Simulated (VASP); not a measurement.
Write the native input for VASP 6.6.1 that does the following.

* Task: single point
* Functional: PBEsol
* Potentials or basis: VASP PAW PBE potentials, release 64 (Ti_sv)
* Cutoff: 520 eV
* k mesh: 24 × 24 × 14
* Occupations: gaussian, width 0.15 eV
* Spin: no spin polarisation
* Dipole correction: no
* Further INCAR settings: ALGO = Fast; EDIFF = 1e-06; NBANDS = 19

The structure of Ti lies in POSCAR:

```
Ti
1.0
    2.9004352003      0.0000000000      0.0000000000
   -1.4502176001      2.5118505655      0.0000000000
    0.0000000000      0.0000000000      4.5909904468
Ti
2
Direct
    0.3333333333      0.6666666667      0.2369309247
    0.6666666667      0.3333333333      0.7630690753
```

This cell differs from its parent crystal: atoms displaced along a vibrational mode.

One way to write it, as run:

INCAR

```
SYSTEM = Ti
ALGO = Fast
EDIFF = 1E-6
ENCUT = 520
GGA = PS
ISIF = 2
ISMEAR = 0
LASPH = .TRUE.
LCHARG = .FALSE.
LREAL = .FALSE.
LWAVE = .FALSE.
NBANDS = 19
NELM = 60
PREC = Accurate
SIGMA = 0.15
```

KPOINTS

```
k-points
0
G
  24 24 14
  0 0 0
```

Potentials or basis: VASP PAW PBE potentials, release 64 (Ti_sv).

Command:

```bash
$ cat potpaw_PBE.64/Ti_sv/POTCAR > POTCAR
$ mpirun -np 1 vasp_std > vasp.out
```

It gave:

```json
{
  "Pressure": "0.4 GPa",
  "Largest force": "0.522 eV/Å",
  "Band gap on the k mesh": "zero (bands 12 and 13 overlap by 1.15 eV)"
}
```

Caveat: the cell differs from its parent crystal (atoms displaced along a vibrational mode); the PAW data sets were made with another functional, which shifts forces and pressure a little.

Run time: 8.3 min on 1 thread of Intel(R) Xeon(R) 6975P-C (Granite Rapids), on a shared host, peak memory 0.49 GiB.
